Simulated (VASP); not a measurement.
Ti3In, 4 atoms in the cell. The typed cell holds 4 atoms: a = 4.266 Å, b = 4.200 Å, c = 4.177 Å, α = 89.03°, β = 90.81°, γ = 90.04°. 

```yaml
Program: VASP 6.6.1
Task: single point
Functional: PBEsol
Dispersion: D3(BJ)
Potentials_or_basis: VASP PAW PBE potentials, release 64 (Ti_sv, In_d)
Cutoff: 520 eV
k_mesh: 4 × 4 × 4
Occupations: methfessel-paxton, width 0.05 eV
Spin: no spin polarisation
Dipole_correction: no
Further_INCAR_settings: ALGO = Normal; EDIFF = 1e-07; NBANDS = 32
```

Potentials or basis: VASP PAW PBE potentials, release 64 (Ti_sv, In_d).

The run is started by

```sh
$ cat potpaw_PBE.64/Ti_sv/POTCAR potpaw_PBE.64/In_d/POTCAR > POTCAR
$ mpirun -np 1 vasp_std > vasp.out
```

Hardware: 1 thread of AMD EPYC 9R45 (Zen 5), on a shared host.

**Question.** How long does it take, and how much memory?

**Answer.** It took 110 s on 1 thread of AMD EPYC 9R45 (Zen 5), on a shared host, peak memory 0.19 GiB. Counts: scf iterations 18, k points 36.
